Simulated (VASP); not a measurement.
# ZnS (P6_3mc) in VASP: further runs

Aim: see how the results for ZnS move with the level of theory and the settings. Levels: HSE06, r2SCAN. Tasks: single point.

All numbers are computed with VASP 6.6.1; they aren't measurements. Logs are shortened: lines on timing, memory, paths and dates and some standing lists are left out, and cuts for length are marked.

## Step 1: The cell of the first run

It takes space group P6_3mc (No. 186, hexagonal). The conventional cell has a = 3.920 Å, b = 3.920 Å, c = 6.431 Å, α = 90.00°, β = 90.00°, γ = 120.00°. Within 3.2 Å of Zn (site symmetry 3m) lie 4 S at 2.40 to 2.41 Å. S (site symmetry 3m) has 4 Zn at 2.40 to 2.41 Å within 3.2 Å.

## Step 2: Single point, HSE06 (strain +3.0%)

POSCAR reads:

```
ZnS
1.0
    3.9196143824      0.0000000000      0.0000000000
   -1.9598071912      3.3944856282      0.0000000000
    0.0000000000      0.0000000000      6.4313129044
Zn S
2 2
Direct
    0.3333333333      0.6666666667      0.0000487913
    0.6666666667      0.3333333333      0.5000487913
    0.3333333333      0.6666666667      0.3749512087
    0.6666666667      0.3333333333      0.8749512087
```

INCAR.step1 reads:

```
SYSTEM = ZnS
PREC     = Accurate       ! precision mode
ENCUT    = 520            ! plane-wave cutoff, eV
EDIFF    = 1E-5           ! SCF threshold, eV
ISMEAR   = 0              ! smearing method
SIGMA    = 0.01           ! smearing width, eV
LREAL    = .FALSE.        ! projectors in reciprocal space
LASPH    = .TRUE.         ! aspherical terms in the spheres
NELM     = 100            ! most SCF steps
ALGO     = Normal         ! electronic algorithm
ISIF     = 2              ! what is computed and relaxed
LWAVE    = .TRUE.         ! write WAVECAR
NBANDS   = 26             ! bands
GGA      = PE             ! functional
KPAR     = 4
```

INCAR.step2 reads:

```
SYSTEM = ZnS
PREC     = Accurate       ! precision mode
ENCUT    = 520            ! plane-wave cutoff, eV
EDIFF    = 1E-6           ! SCF threshold, eV
ISMEAR   = 0              ! smearing method
SIGMA    = 0.01           ! smearing width, eV
LREAL    = .FALSE.        ! projectors in reciprocal space
LASPH    = .TRUE.         ! aspherical terms in the spheres
NELM     = 100            ! most SCF steps
ALGO     = Normal         ! electronic algorithm
ISIF     = 2              ! what is computed and relaxed
LWAVE    = .FALSE.        ! write WAVECAR
LCHARG   = .TRUE.         ! write CHGCAR
GGA      = PE             ! functional
LHFCALC  = .TRUE.         ! exact exchange
HFSCREEN = 0.2079         ! screening, 1/A
PRECFOCK = Normal       
LVHAR    = .TRUE.       
NBANDS   = 26             ! bands
ISTART   = 1            
KPAR     = 4
```

KPOINTS reads:

```
Automatic mesh
0
G
  6 6 4
  0 0 0
```

Potentials or basis: VASP PAW PBE potentials, release 64 (Zn, S).

Run with:

```
$ cat potpaw_PBE.64/Zn/POTCAR potpaw_PBE.64/S/POTCAR > POTCAR
$ cp INCAR.step1 INCAR
$ mpirun -np 4 vasp_std > vasp.out
$ cp INCAR.step2 INCAR
$ mpirun -np 4 vasp_std > vasp.out
```

OUTCAR:

```text
SYSTEM = ZnS
   PREC = Accurate
   ENCUT = 520
   EDIFF = 1E-6
   ISMEAR = 0
   LREAL = .FALSE.
   LASPH = .TRUE.
   NELM = 100
   ISIF = 2
   GGA = PE
   LHFCALC = .TRUE.
   HFSCREEN = 0.2079
   PRECFOCK = Normal
   ISTART = 1

 ion  position               nearest neighbor table
   1  0.333  0.667  0.000-   4 2.40   4 2.40   4 2.40   3 2.41
   2  0.667  0.333  0.500-   3 2.40   3 2.40   3 2.40   4 2.41
   3  0.333  0.667  0.375-   2 2.40   2 2.40   2 2.40   1 2.41
   4  0.667  0.333  0.875-   1 2.40   1 2.40   1 2.40   2 2.41

  LATTYP: Found a hexagonal cell.
 ALAT       =     3.9196143824
 C/A-ratio  =     1.6408024558

  Lattice vectors:

 A1 = (   3.9196143824,   0.0000000000,   0.0000000000)
 A2 = (  -1.9598071912,   3.3944856282,   0.0000000000)
 A3 = (   0.0000000000,   0.0000000000,   6.4313129044)

Analysis of symmetry for initial positions (statically):
=====================================================================
 Subroutine PRICEL returns:
 Original cell was already a primitive cell.

 Routine SETGRP: Setting up the symmetry group for a
 hexagonal supercell.

 Subroutine GETGRP returns: Found 12 space group operations
 (whereof  6 operations were pure point group operations)
 out of a pool of 24 trial point group operations.

The static configuration has the point symmetry C_3v.
 The point group associated with its full space group is C_6v.

Analysis of symmetry for dynamics (positions and initial velocities):
=====================================================================
 Subroutine PRICEL returns:
 Original cell was already a primitive cell.

 Routine SETGRP: Setting up the symmetry group for a
 hexagonal supercell.

 Subroutine GETGRP returns: Found 12 space group operations
 (whereof  6 operations were pure point group operations)
 out of a pool of 24 trial point group operations.

The dynamic configuration has the point symmetry C_3v.
 The point group associated with its full space group is C_6v.

 Subroutine INISYM returns: Found 12 space group operations
 (whereof  6 operations are pure point group operations),
 and found     1 'primitive' translations

[... 98 lines left out ...]
   IBRION =     -1    ionic relax: 0-MD 1-quasi-New 2-CG
   NFREE  =      0    steps in history (QN), initial steepest desc. (CG)
   ISIF   =      2    stress and relaxation
   ISYM   =      3    0-nonsym 1-usesym 2-fastsym
   POTIM  = 0.5000    time-step for ionic-motion
   TEBEG  =    0.0;   TEEND  =   0.0 temperature during run
   PSTRESS=    0.0 pullay stress
   NELECT =      36.0000    total number of electrons
   NUPDOWN=      -1.0000    fix difference up-down
   EMIN   =  10.00;   EMAX   =-10.00  energy-range for DOS
   EFERMI =   0.00;   METHOD = LEGACY
   ISMEAR =     0;   SIGMA  =   0.01  broadening in eV -4-tet -1-fermi 0-gaus
   EFERMI_NEDOS =   21; number of points for ismear=-14 and -15
   IALGO  =     38    algorithm
   IMIX   =      1    mixing-type and parameters
     AMIX     =   0.40;   BMIX     =  1.00
     AMIX_MAG =   1.60;   BMIX_MAG =  1.00
  volume/ion in A,a.u.               =      21.39       144.36
  Fermi-wavevector in a.u.,A,eV,Ry     =   1.226695  2.318118 20.473791  1.504781
  Thomas-Fermi vector in A             =   2.361686
   LORBIT       =      0    0 simple, 1 ext, 2 COOP (PROOUT), +10 PAW based schemes
   GGA     = PE    functional components
   LHFCALC =     T    Hartree Fock is set to
   PRECFOCK=normal    Normal, Fast or Accurate (Low or Medium for compatibility)
   ENCUT4O =  -1.0   cutoff for four orbital integrals eV
   NKREDX  =     1    reduce k-point grid by
   NKREDY  =     1    reduce k-point grid by
   NKREDZ  =     1    reduce k-point grid by
   AEXX    =    0.2500 exact exchange contribution
   HFSCREEN=    0.2079 screening length (either q_TF or 0.3 A-1)
   HFSCREENC=   0.2079 screening length for correlation (either q_TF or 0.3 A-1)
   ENCUTFOCK=  -1.0 apply spherical cutoff to Coloumb kernel
   IVDW    =     0    specifies the selected vdW correction
   LEPSILON=     F    determine dielectric tensor
   LRPA    =     F    only Hartree local field effects (RPA)
 non-spin polarized calculation
 Gauss-broadening in eV      SIGMA  =   0.01
  energy-cutoff  :      520.00
  volume of cell :       85.57
 maximum number of plane-waves:      2352
 NGX is ok and might be reduce to    30

 number of electron      35.9999997 magnetization

 Free energy of the ion-electron system (eV)
  ---------------------------------------------------
  ext. energy  EPLUGINS =         0.00000000
  ---------------------------------------------------
  free energy    TOTEN  =       -16.66271131 eV

  energy without entropy =      -16.66271131  energy(sigma->0) =      -16.66271131

 E-fermi :   0.7685     XC(G=0):  -7.6729

 val. band max:        0.7042740651   @ k =   0.0000   0.0000   0.0000
 cond. band min:       3.7070427329   @ k =   0.0000   0.0000   0.0000
 fundamental gap:      3.0027686678
 Fermi energy:         0.7685443664

 k-point     1 :       0.0000    0.0000    0.0000
  band No.  band energies     occupation
      1     -13.0933      2.00000
      2     -12.2537      2.00000
      3      -6.9203      2.00000
      4      -6.9123      2.00000
      5      -6.9123      2.00000
      6      -6.8492      2.00000
[... 598 lines left out ...]
     25      11.6204      0.00000
     26      11.6204      0.00000

------------------------ aborting loop because EDIFF is reached ----------------------------------------

  FORCE on cell =-STRESS in cart. coord.  units (eV):
  Direction    XX          YY          ZZ          XY          YZ          ZX
  --------------------------------------------------------------------------------------
  -------------------------------------------------------------------------------------
  Total       -2.3020804     -2.3020804     -2.4582516      0.0000000      0.0000000      0.0000000
  in kB      -43.1036564    -43.1036564    -46.0277725      0.0000000      0.0000000      0.0000000
  external PRESSURE =     -44.0783618 kB  Pullay stress =       0.0000000 kB

 VOLUME and BASIS-vectors are now :
 -----------------------------------------------------------------------------
  energy-cutoff  :      520.00
  volume of cell :       85.57
      direct lattice vectors                 reciprocal lattice vectors
     3.919614382  0.000000000  0.000000000     0.255127138  0.147297722  0.000000000
    -1.959807191  3.394485628  0.000000000     0.000000000  0.294595444  0.000000000
     0.000000000  0.000000000  6.431312904     0.000000000  0.000000000  0.155489247

 POSITION                                       TOTAL-FORCE (eV/Angst)
 -----------------------------------------------------------------------------------
     -0.00000      2.26299      0.00031         0.000000      0.000000     -0.002263
      1.95981      1.13150      3.21597         0.000000     -0.000000     -0.002263
     -0.00000      2.26299      2.41143        -0.000000      0.000000      0.002263
      1.95981      1.13150      5.62708        -0.000000      0.000000      0.002263
 -----------------------------------------------------------------------------------
    total drift:                                0.000000     -0.000001     -0.001225

  FREE ENERGIE OF THE ION-ELECTRON SYSTEM (eV)
  ---------------------------------------------------
  free  energy   TOTEN  =       -16.6627113088 eV

  energy  without entropy=      -16.6627113088  energy(sigma->0) =      -16.66271131
```

OSZICAR.step1:

```text
N       E                     dE             d eps       ncg     rms          rms(c)
DAV:   1     0.244164746624E+03    0.24416E+03   -0.16979E+04  1092   0.162E+03
DAV:   2     0.105795123057E+02   -0.23359E+03   -0.22339E+03  1134   0.346E+02
DAV:   3    -0.138910565444E+02   -0.24471E+02   -0.24223E+02  1300   0.111E+02
DAV:   4    -0.144937191103E+02   -0.60266E+00   -0.60121E+00  1252   0.177E+01
DAV:   5    -0.145030745915E+02   -0.93555E-02   -0.93538E-02  1328   0.214E+00    0.844E+00
DAV:   6    -0.136468762736E+02    0.85620E+00   -0.16415E+00  1642   0.352E+01    0.662E+00
DAV:   7    -0.136422654703E+02    0.46108E-02   -0.10435E+00  1158   0.596E+00    0.322E+00
DAV:   8    -0.136385165436E+02    0.37489E-02   -0.35137E-02  1360   0.204E+00    0.810E-01
DAV:   9    -0.136390987729E+02   -0.58223E-03   -0.68301E-03  1446   0.140E+00    0.205E-01
DAV:  10    -0.136393169918E+02   -0.21822E-03   -0.81529E-04  1206   0.300E-01    0.855E-02
DAV:  11    -0.136395476341E+02   -0.23064E-03   -0.39070E-04  1126   0.118E-01    0.588E-02
DAV:  12    -0.136395451507E+02    0.24833E-05   -0.73713E-06   950   0.209E-02
   1 F= -.13639545E+02 E0= -.13639545E+02  d E =-.123877E-59
```

Wall time 35 min (4 MPI ranks of Intel Xeon Platinum 8488C (Sapphire Rapids), shared host); peak memory 0.36 GiB.

Results:

```
Free energy            : -16.6627 eV
Pressure               : -4.4 GPa
Band gap on the k mesh : 3.00 eV
```

Forces on the atoms (eV/Å):
```
Zn   0.000  0.000 -0.002
Zn   0.000  0.000 -0.002
S    0.000  0.000  0.002
S    0.000  0.000  0.002
```

Stress tensor (GPa, compression positive):
```
-4.31  0.00  0.00
 0.00 -4.31  0.00
 0.00  0.00 -4.60
```

Levels at points of the mesh, in eV from the valence-band top:
```csv
k point,band 14,band 15,band 16,band 17,band 18,band 19,band 20,band 21,band 22,band 23
"(0.00, 0.00, 0.00)",-0.83,-0.83,-0.07,0.00,0.00,3.00,4.14,7.61,7.61,7.87
"(0.50, 0.00, 0.00)",-4.05,-3.06,-2.06,-1.54,-0.82,4.82,5.27,6.22,8.18,8.44
"(0.00, 0.00, 0.50)",-2.86,-0.43,-0.43,-0.43,-0.43,4.52,4.52,7.87,7.87,8.04
"(0.50, 0.00, 0.50)",-4.82,-1.51,-1.51,-1.49,-1.49,4.63,4.63,6.41,6.41,10.05
```

Caveat: the cell differs from its parent crystal (strain +3.0%); the cell stands under tension; the PAW data sets were made with another functional, which shifts forces and pressure a little.

## Step 3: Single point, r2SCAN (strain +2.0%)

POSCAR reads:

```
ZnS
1.0
    3.8815598738      0.0000000000      0.0000000000
   -1.9407799369      3.3615294570      0.0000000000
    0.0000000000      0.0000000000      6.3688729733
Zn S
2 2
Direct
    0.3333333333      0.6666666667      0.0001681612
    0.6666666667      0.3333333333      0.5001681612
    0.3333333333      0.6666666667      0.3748318388
    0.6666666667      0.3333333333      0.8748318388
```

INCAR.step1 reads:

```
SYSTEM = ZnS
PREC     = Accurate       ! precision mode
ENCUT    = 520            ! plane-wave cutoff, eV
ISMEAR   = 0              ! smearing method
SIGMA    = 0.01           ! smearing width, eV
LREAL    = .FALSE.        ! projectors in reciprocal space
LASPH    = .TRUE.         ! aspherical terms in the spheres
NELM     = 100            ! most SCF steps
NBANDS   = 26             ! bands
GGA      = PE             ! functional
ALGO     = Normal         ! electronic algorithm
EDIFF    = 1E-4           ! SCF threshold, eV
LWAVE    = .TRUE.         ! write WAVECAR
LCHARG   = .FALSE.        ! write CHGCAR
```

INCAR.step2, as its differences from that of step 2:

```diff
@@ -13,9 +13,7 @@
 LCHARG   = .TRUE.         ! write CHGCAR
-GGA      = PE             ! functional
-LHFCALC  = .TRUE.         ! exact exchange
-HFSCREEN = 0.2079         ! screening, 1/A
-PRECFOCK = Normal       
+METAGGA  = R2SCAN         ! meta-GGA
+LMIXTAU  = .TRUE.       
+LELF     = .TRUE.         ! ELF
 LVHAR    = .TRUE.       
 NBANDS   = 26             ! bands
-ISTART   = 1            
-KPAR     = 4
+ISTART   = 1
```

KPOINTS reads:

```
Automatic mesh
0
G
  12 12 4
  0 0 0
```

Potentials or basis: VASP PAW PBE potentials, release 64 (Zn, S).

Run with:

```
$ cat potpaw_PBE.64/Zn/POTCAR potpaw_PBE.64/S/POTCAR > POTCAR
$ cp INCAR.step1 INCAR
$ mpirun -np 1 vasp_std > vasp.out
$ cp INCAR.step2 INCAR
$ mpirun -np 1 vasp_std > vasp.out
```

OUTCAR:

```text
SYSTEM = ZnS
   PREC = Accurate
   ENCUT = 520
   EDIFF = 1E-6
   ISMEAR = 0
   LREAL = .FALSE.
   LASPH = .TRUE.
   NELM = 100
   ISIF = 2
   METAGGA = R2SCAN
   ISTART = 1

 ion  position               nearest neighbor table
   1  0.333  0.667  0.000-   4 2.38   4 2.38   4 2.38   3 2.39
   2  0.667  0.333  0.500-   3 2.38   3 2.38   3 2.38   4 2.39
   3  0.333  0.667  0.375-   2 2.38   2 2.38   2 2.38   1 2.39
   4  0.667  0.333  0.875-   1 2.38   1 2.38   1 2.38   2 2.39

  LATTYP: Found a hexagonal cell.
 ALAT       =     3.8815598738
[... 898 lines left out ...]
  --------------------------------------------------------------------------------------
  -------------------------------------------------------------------------------------
  Total       -2.0828312     -2.0828312     -2.1530956      0.0000000      0.0000000      0.0000000
  in kB      -40.1567783    -40.1567783    -41.5114694      0.0000000      0.0000000      0.0000000
  external PRESSURE =     -40.6083420 kB  Pullay stress =       0.0000000 kB

 VOLUME and BASIS-vectors are now :
 -----------------------------------------------------------------------------
  energy-cutoff  :      520.00
  volume of cell :       83.10
      direct lattice vectors                 reciprocal lattice vectors
     3.881559874  0.000000000  0.000000000     0.257628385  0.148741817  0.000000000
    -1.940779937  3.361529457  0.000000000     0.000000000  0.297483634  0.000000000
     0.000000000  0.000000000  6.368872973     0.000000000  0.000000000  0.157013651

 POSITION                                       TOTAL-FORCE (eV/Angst)
 -----------------------------------------------------------------------------------
     -0.00000      2.24102      0.00107        -0.000000      0.000000     -0.009521
      1.94078      1.12051      3.18551         0.000000     -0.000000     -0.009521
     -0.00000      2.24102      2.38726        -0.000000     -0.000000      0.009521
      1.94078      1.12051      5.57169        -0.000000     -0.000000      0.009521
 -----------------------------------------------------------------------------------
    total drift:                                0.000000      0.000000     -0.045145

  FREE ENERGIE OF THE ION-ELECTRON SYSTEM (eV)
  ---------------------------------------------------
  free  energy   TOTEN  =       -37.6599210936 eV

  energy  without entropy=      -37.6599210936  energy(sigma->0) =      -37.65992109
```

OSZICAR.step1:

```text
N       E                     dE             d eps       ncg     rms          rms(c)
DAV:   1     0.242046270718E+03    0.24205E+03   -0.16936E+04  2964   0.164E+03
DAV:   2     0.102494469163E+02   -0.23180E+03   -0.22217E+03  3036   0.346E+02
DAV:   3    -0.139479156500E+02   -0.24197E+02   -0.23958E+02  3642   0.111E+02
DAV:   4    -0.145296297716E+02   -0.58171E+00   -0.58036E+00  3378   0.173E+01
DAV:   5    -0.145388629922E+02   -0.92332E-02   -0.92306E-02  3600   0.215E+00    0.888E+00
DAV:   6    -0.136900681696E+02    0.84879E+00   -0.16361E+00  4486   0.358E+01    0.692E+00
DAV:   7    -0.136856455826E+02    0.44226E-02   -0.11015E+00  3164   0.613E+00    0.330E+00
DAV:   8    -0.136810039823E+02    0.46416E-02   -0.34897E-02  3706   0.196E+00    0.860E-01
DAV:   9    -0.136816488365E+02   -0.64485E-03   -0.73118E-03  3974   0.138E+00    0.210E-01
DAV:  10    -0.136818384536E+02   -0.18962E-03   -0.71346E-04  3340   0.310E-01    0.871E-02
DAV:  11    -0.136820638665E+02   -0.22541E-03   -0.37428E-04  2874   0.119E-01    0.616E-02
DAV:  12    -0.136820620211E+02    0.18453E-05   -0.12392E-05  1740   0.248E-02
   1 F= -.13682062E+02 E0= -.13682062E+02  d E =-.657589E-57
```

It took 8.9 min on 1 thread of Oxide Virtual Turin-like, shared host; peak memory 0.24 GiB.

What came out:

```yaml
Free_energy: -37.6599 eV
Pressure: -4.1 GPa
Largest_force: 0.010 eV/Å
Band_gap_on_the_k_mesh: 2.51 eV
```

Forces on the atoms (eV/Å):
```
Zn   0.000  0.000 -0.010
Zn   0.000  0.000 -0.010
S    0.000  0.000  0.010
S    0.000  0.000  0.010
```

Caveat: the cell differs from its parent crystal (strain +2.0%); the cell stands under tension; the PAW data sets were made with another functional, which shifts forces and pressure a little. A k mesh can miss the band edges.

[end of part 1 of 2]
